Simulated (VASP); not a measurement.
Wanted: the native input for a VASP 6.6.1 run.

```yaml
Task: single point
Functional: PBEsol
Dispersion: D4
Potentials_or_basis: VASP PAW PBE potentials, release 64 (Pt, Se)
Cutoff: 500 eV
k_mesh: 9 × 9 × 6
Occupations: gaussian, width 0.1 eV
Spin: no spin polarisation
Dipole_correction: no
Further_INCAR_settings: ALGO = Normal; EDIFF = 1e-06; NBANDS = 18
```

The structure of PtSe2 lies in POSCAR:

```
PtSe2
1.0
    3.7240000000      0.0000000000      0.0000000000
   -1.8620000000      3.2250800000      0.0000000000
    0.0000000000      0.0000000000      5.0620000000
Pt Se
1 2
Direct
    0.0000000000      0.0000000000      0.0000000000
    0.3333333333      0.6666666667      0.2500000000
    0.6666666667      0.3333333333      0.7500000000
```

These files were run (other wordings do the same):

INCAR

```
  ALGO = Normal
  EDIFF = 1E-6
  ENCUT = 500
  GGA = PS
  GGA_COMPAT = F
  ISIF = 2
  ISMEAR = 0
  IVDW = 13
  LASPH = T
  LCHARG = F
  LREAL = F
  LWAVE = F
  NBANDS = 18
  NELM = 120
  PREC = Accurate
  SIGMA = 0.1
```

KPOINTS

```
k-points
0
Gamma
  9 9 6
```

Potentials or basis: VASP PAW PBE potentials, release 64 (Pt, Se).

Command:

```console
$ cat potpaw_PBE.64/Pt/POTCAR potpaw_PBE.64/Se/POTCAR > POTCAR
$ mpirun -np 1 vasp_std > vasp.out
```

It gave:

| Item | Value |
| --- | --- |
| Pressure | 0.1 GPa |
| Largest force | 0.339 eV/Å |
| Band gap on the k mesh | zero (bands 11 and 12 overlap by 0.43 eV) |
| Dispersion energy per atom | -0.287 eV |

Caveat: the PAW data sets were made with another functional, which shifts forces and pressure a little; spin-orbit coupling is left out, which moves the levels of the heavy elements.

Wall time 26 s on 1 thread of Intel Xeon 8481C, with other jobs on the host, peak memory 0.22 GiB.
